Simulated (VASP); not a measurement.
# CdTe2Pb3 (R-3m) in VASP: single point with PBE

Aim: the single point of CdTe2Pb3 with PBE.

Everything below comes from runs of VASP 6.6.1. Logs are shortened: lines on timing, memory, paths and dates and some standing lists are left out, and cuts for length are marked.

## Step 1: The cell of the first run

The structure is trigonal, space group R-3m (No. 166). Conventional cell: a = 6.638 Å, b = 6.638 Å, c = 16.814 Å, α = 90.00°, β = 90.00°, γ = 120.00°. Cd (site symmetry -3m) has 2 Te at 2.96 Å and 6 Pb at 3.32 Å within 3.9 Å. Within 3.9 Å of Te (site symmetry 3m) lie 1 Cd at 2.96 Å and 3 Pb at 3.27 Å and 3 Te at 3.84 Å. Pb (site symmetry 2/m) has 6 Te at 3.27 to 4.44 Å and 2 Cd at 3.32 Å and 4 Pb at 3.32 Å within 4.5 Å.

The cell was generated, and may not be a known phase.

## Step 2: Single point, PBE

File INCAR:

```
PREC = Accurate
ENCUT = 500
EDIFF = 1E-6
ISMEAR = 0
SIGMA = 0.2
LREAL = False
LASPH = True
NELM = 120
ALGO = Normal
ISIF = 2
LWAVE = False
LCHARG = False
GGA = PE
NBANDS = 42
GGA_COMPAT = False
```

File KPOINTS:

```
regular mesh
0
Gamma
  3 3 3
```

File POSCAR:

```
CdTe2Pb3
1.0
    3.3188489361      1.9161383285      5.6045098059
   -3.3188489361      1.9161383285      5.6045098059
    0.0000000000     -3.8322766515      5.6045098077
Cd Te Pb
1 2 3
Direct
    0.5000000000      0.5000000000      0.5000000000
    0.3242476568      0.3242476568      0.3242476568
    0.6757523432      0.6757523432      0.6757523432
    0.0000000000      0.0000000000      0.5000000000
    0.5000000000      0.0000000000      0.0000000000
    0.0000000000      0.5000000000      0.0000000000
```

Potentials or basis: VASP PAW PBE potentials, release 64 (Cd, Te, Pb_d).

Launch:

```bash
> cat potpaw_PBE.64/Cd/POTCAR potpaw_PBE.64/Te/POTCAR potpaw_PBE.64/Pb_d/POTCAR > POTCAR
> mpirun -np 1 vasp_std > vasp.out
```

OUTCAR:

```text
PREC = Accurate
   ENCUT = 500
   EDIFF = 1E-6
   ISMEAR = 0
   LREAL = False
   LASPH = True
   NELM = 120
   ISIF = 2
   GGA = PE

 ion  position               nearest neighbor table
   1  0.500  0.500  0.500-   2 2.96   3 2.96   4 3.32   4 3.32   5 3.32   5 3.32   6 3.32   6 3.32

   2  0.324  0.324  0.324-   1 2.96   5 3.27   6 3.27   4 3.27
   3  0.676  0.676  0.676-   1 2.96   5 3.27   6 3.27   4 3.27
   4  0.000  0.000  0.500-   2 3.27   3 3.27   1 3.32   1 3.32   5 3.32   6 3.32   6 3.32   5 3.32

   5  0.500  0.000  0.000-   2 3.27   3 3.27   6 3.32   6 3.32   1 3.32   1 3.32   4 3.32   4 3.32

   6  0.000  0.500  0.000-   2 3.27   3 3.27   5 3.32   5 3.32   4 3.32   1 3.32   1 3.32   4 3.32

  LATTYP: Found a trigonal (rhomboedric) cell.
 ALAT       =     6.7894679113
 COS(alpha) =     0.5221039007

  Lattice vectors:

 A1 = (   3.3188489361,   1.9161383285,   5.6045098059)
 A2 = (  -3.3188489361,   1.9161383285,   5.6045098059)
 A3 = (   0.0000000000,  -3.8322766515,   5.6045098077)

Analysis of symmetry for initial positions (statically):
=====================================================================
 Subroutine PRICEL returns:
 Original cell was already a primitive cell.

 Routine SETGRP: Setting up the symmetry group for a
 trigonal (rhombohedral) supercell.

 Subroutine GETGRP returns: Found 12 space group operations
 (whereof 12 operations were pure point group operations)
 out of a pool of 12 trial point group operations.

The static configuration has the point symmetry D_3d.

Analysis of symmetry for dynamics (positions and initial velocities):
=====================================================================
 Subroutine PRICEL returns:
 Original cell was already a primitive cell.

 Routine SETGRP: Setting up the symmetry group for a
 trigonal (rhombohedral) supercell.

 Subroutine GETGRP returns: Found 12 space group operations
 (whereof 12 operations were pure point group operations)
 out of a pool of 12 trial point group operations.

The dynamic configuration has the point symmetry D_3d.

 Subroutine INISYM returns: Found 12 space group operations
 (whereof 12 operations are pure point group operations),
 and found     1 'primitive' translations

----------------------------------------------------------------------------------------

                                     Primitive cell

  volume of cell :     213.8470

  direct lattice vectors                    reciprocal lattice vectors
     3.318848936  1.916138328  5.604509806     0.150654643  0.086980498  0.059475912
    -3.318848936  1.916138328  5.604509806    -0.150654643  0.086980498  0.059475912
     0.000000000 -3.832276651  5.604509808     0.000000000 -0.173960997  0.059475912

  length of vectors
     6.789467911  6.789467911  6.789467911     0.183847253  0.183847253  0.183847253

  position of ions in fractional coordinates (direct lattice)
     0.500000000  0.500000000  0.500000000
     0.324247657  0.324247657  0.324247657
     0.675752343  0.675752343  0.675752343
     0.000000000  0.000000000  0.500000000
     0.500000000  0.000000000  0.000000000
     0.000000000  0.500000000  0.000000000

  ion indices of the primitive-cell ions
   primitive index   ion index
                 1           1
                 2           2
                 3           3
                 4           4
                 5           5
                 6           6

----------------------------------------------------------------------------------------

 KPOINTS: regular mesh

Automatic generation of k-mesh.
 Grid dimensions read from file:
 generate k-points for:    3    3    3

 Generating k-lattice:

  Cartesian coordinates                     Fractional coordinates (reciprocal lattice)
     0.050218214  0.028993499  0.019825304     0.333333333  0.000000000  0.000000000
    -0.050218214  0.028993499  0.019825304     0.000000000  0.333333333  0.000000000
     0.000000000 -0.057986999  0.019825304     0.000000000  0.000000000  0.333333333

  Length of vectors
     0.061282418  0.061282418  0.061282418

  Shift w.r.t. Gamma in fractional coordinates (k-lattice)
     0.000000000  0.000000000  0.000000000

 Subroutine IBZKPT returns following result:
 ===========================================

 Found      6 irreducible k-points:

 Following reciprocal coordinates:
            Coordinates               Weight
  0.000000  0.000000  0.000000      1.000000
  0.333333  0.000000  0.000000      6.000000
  0.333333  0.333333  0.000000      6.000000
 -0.333333  0.333333  0.000000      6.000000
  0.333333  0.333333  0.333333      2.000000
 -0.333333  0.333333  0.333333      6.000000
   k-points           NKPTS =      6   k-points in BZ     NKDIM =      6   number of bands    NBANDS=     42
   number of dos      NEDOS =    301   number of ions     NIONS =      6
   total plane-waves  NPLWV = 125000
   dimension x,y,z NGX =    50 NGY =   50 NGZ =   50
   dimension x,y,z NGXF=   100 NGYF=  100 NGZF=  100
   ions per type =               1   2   3
   NGX,Y,Z   is equivalent  to a cutoff of  12.24, 12.24, 12.24 a.u.
   NGXF,Y,Z  is equivalent  to a cutoff of  24.49, 24.49, 24.49 a.u.
 SYSTEM =  unknown system
   PREC   = accura    normal or accurate (medium, high low for compatibility)
   ISTART =      0    job   : 0-new  1-cont  2-samecut
   ICHARG =      2    charge: 1-file 2-atom 10-const
   ISPIN  =      1    spin polarized calculation?
   LNONCOLLINEAR =      F non collinear calculations
   LSORBIT =      F    spin-orbit coupling
   LASPH  =      T    aspherical Exc in radial PAW
   ENCUT  =  500.0 eV  36.75 Ry    6.06 a.u.  12.38 12.38 12.38*2*pi/ulx,y,z
   NELM   =    120;   NELMIN=  2; NELMDL= -5     # of ELM steps
   EDIFF  = 0.1E-05   stopping-criterion for ELM
   LREAL  =      F    real-space projection
   EDIFFG = 0.1E-04   stopping-criterion for IOM
   NSW    =      0    number of steps for IOM
   IBRION =     -1    ionic relax: 0-MD 1-quasi-New 2-CG
   NFREE  =      0    steps in history (QN), initial steepest desc. (CG)
   ISIF   =      2    stress and relaxation
   ISYM   =      2    0-nonsym 1-usesym 2-fastsym
   POTIM  = 0.5000    time-step for ionic-motion
   TEBEG  =    0.0;   TEEND  =   0.0 temperature during run
   PSTRESS=    0.0 pullay stress
   NELECT =      66.0000    total number of electrons
   NUPDOWN=      -1.0000    fix difference up-down
   EMIN   =  10.00;   EMAX   =-10.00  energy-range for DOS
   EFERMI =   0.00;   METHOD = LEGACY
   ISMEAR =     0;   SIGMA  =   0.20  broadening in eV -4-tet -1-fermi 0-gaus
   EFERMI_NEDOS =   21; number of points for ismear=-14 and -15
   IALGO  =     38    algorithm
   IMIX   =      4    mixing-type and parameters
     AMIX     =   0.40;   BMIX     =  1.00
     AMIX_MAG =   1.60;   BMIX_MAG =  1.00
  volume/ion in A,a.u.               =      35.64       240.52
  Fermi-wavevector in a.u.,A,eV,Ry     =   1.106339  2.090678 16.653354  1.223987
  Thomas-Fermi vector in A             =   2.242839
   LORBIT       =      0    0 simple, 1 ext, 2 COOP (PROOUT), +10 PAW based schemes
   GGA     = PE    functional components
   LHFCALC =     F    Hartree Fock is set to
   AEXX    =    0.0000 exact exchange contribution
   IVDW    =     0    specifies the selected vdW correction
   LEPSILON=     F    determine dielectric tensor
   LRPA    =     F    only Hartree local field effects (RPA)
 non-spin polarized calculation
 Gauss-broadening in eV      SIGMA  =   0.20
  energy-cutoff  :      500.00
  volume of cell :      213.85
 maximum number of plane-waves:      5440
 NGX is ok and might be reduce to    50

 number of electron      66.0000007 magnetization

 Free energy of the ion-electron system (eV)
  ---------------------------------------------------
  ext. energy  EPLUGINS =         0.00000000
  ---------------------------------------------------
  free energy    TOTEN  =       -17.24080239 eV

  energy without entropy =      -17.11539886  energy(sigma->0) =      -17.17810062

 E-fermi :   4.1011     XC(G=0):  -8.9222

 val. band max:        4.0914060715   @ k =  -0.3333   0.3333   0.0000
 cond. band min:       4.1768828107   @ k =  -0.3333   0.3333   0.3333
 fundamental gap:      0.0854767393
 Fermi energy:         4.1011148577

 k-point     1 :       0.0000    0.0000    0.0000
  band No.  band energies     occupation
      1     -12.7366      2.00000
      2     -12.6717      2.00000
      3     -12.6717      2.00000
      4     -12.6261      2.00000
      5     -12.5485      2.00000
      6     -12.5221      2.00000
[... 34 lines left out ...]
     41      10.1359      0.00000
     42      10.1359      0.00000

 k-point     2 :       0.3333    0.0000    0.0000
  band No.  band energies     occupation
      1     -12.6872      2.00000
      2     -12.6156      2.00000
      3     -12.5882      2.00000
      4     -12.5691      2.00000
      5     -12.5241      2.00000
      6     -12.5135      2.00000
[... 34 lines left out ...]
     41       8.9128      0.00000
     42      10.1018      0.00000

 k-point     3 :       0.3333    0.3333    0.0000
  band No.  band energies     occupation
      1     -12.6872      2.00000
      2     -12.6156      2.00000
      3     -12.5875      2.00000
      4     -12.5691      2.00000
      5     -12.5243      2.00000
      6     -12.5131      2.00000
[... 34 lines left out ...]
     41       9.5968      0.00000
     42       9.9539      0.00000

 k-point     4 :      -0.3333    0.3333    0.0000
  band No.  band energies     occupation
      1     -12.5984      2.00000
      2     -12.5757      2.00000
      3     -12.5754      2.00000
      4     -12.5414      2.00000
      5     -12.5414      2.00000
      6     -12.4954      2.00000
[... 34 lines left out ...]
     41       8.3625      0.00000
     42       9.0323      0.00000

 k-point     5 :       0.3333    0.3333    0.3333
  band No.  band energies     occupation
      1     -12.7365      2.00000
      2     -12.6717      2.00000
      3     -12.6717      2.00000
      4     -12.6253      2.00000
      5     -12.5483      2.00000
      6     -12.5214      2.00000
[... 34 lines left out ...]
     41       9.4944      0.00000
     42       9.4944      0.00000

 k-point     6 :      -0.3333    0.3333    0.3333
  band No.  band energies     occupation
      1     -12.6871      2.00000
      2     -12.6157      2.00000
      3     -12.5874      2.00000
      4     -12.5691      2.00000
      5     -12.5237      2.00000
      6     -12.5124      2.00000
[... 34 lines left out ...]
     41       9.2100      0.00000
     42      10.0411      0.00000

------------------------ aborting loop because EDIFF is reached ----------------------------------------

  FORCE on cell =-STRESS in cart. coord.  units (eV):
  Direction    XX          YY          ZZ          XY          YZ          ZX
  --------------------------------------------------------------------------------------
  -------------------------------------------------------------------------------------
  Total       -0.0449408     -0.0449408     -0.0072272     -0.0000000      0.0000000      0.0000000
  in kB       -0.3367036     -0.3367036     -0.0541472     -0.0000000      0.0000000      0.0000000
  external PRESSURE =      -0.2425181 kB  Pullay stress =       0.0000000 kB

 VOLUME and BASIS-vectors are now :
 -----------------------------------------------------------------------------
  energy-cutoff  :      500.00
  volume of cell :      213.85
      direct lattice vectors                 reciprocal lattice vectors
     3.318848936  1.916138328  5.604509806     0.150654643  0.086980498  0.059475912
    -3.318848936  1.916138328  5.604509806    -0.150654643  0.086980498  0.059475912
     0.000000000 -3.832276651  5.604509808     0.000000000 -0.173960997  0.059475912

 POSITION                                       TOTAL-FORCE (eV/Angst)
 -----------------------------------------------------------------------------------
      0.00000      0.00000      8.40676        -0.000000      0.000000      0.000000
      0.00000      0.00000      5.45175         0.000000     -0.000000     -0.012848
      0.00000      0.00000     11.36178         0.000000      0.000000      0.012848
      0.00000     -1.91614      2.80225         0.000000      0.000000      0.000000
      1.65942      0.95807      2.80225         0.000000      0.000000      0.000000
     -1.65942      0.95807      2.80225         0.000000      0.000000     -0.000000
 -----------------------------------------------------------------------------------
    total drift:                               -0.000000      0.000000     -0.000000

  FREE ENERGIE OF THE ION-ELECTRON SYSTEM (eV)
  ---------------------------------------------------
  free  energy   TOTEN  =       -17.2408023892 eV

  energy  without entropy=      -17.1153988575  energy(sigma->0) =      -17.17810062
```

Wall time 66 s (1 thread of Intel Xeon (Emerald Rapids), shared host); peak memory 0.36 GiB.

Results:

```
Free energy            : -17.2408 eV
Pressure               : 0.0 GPa
Largest force          : 0.013 eV/Å
Band gap on the k mesh : zero (bands 33 and 34 overlap by 1.34 eV)
```

Forces on the atoms (eV/Å):
```
Cd   0.000  0.000  0.000
Te   0.000  0.000 -0.013
Te   0.000  0.000  0.013
Pb   0.000  0.000  0.000
Pb   0.000  0.000  0.000
Pb   0.000  0.000  0.000
```

Levels at points of the mesh, in eV from the Fermi level:
| k point | band 31 | band 32 | band 33 | band 34 | band 35 | band 36 |
| --- | --- | --- | --- | --- | --- | --- |
| (0.00, 0.00, 0.00) | -1.85 | -1.85 | -1.26 | -1.26 | 1.73 | 3.23 |

Caveat: the k points lie up to 0.39 Å⁻¹ apart, too coarse for converged energies and pressures of a metal; spin-orbit coupling is left out, which moves the levels of the heavy elements.

The gap in the log of VASP goes by the Fermi energy; the results here count the filled bands.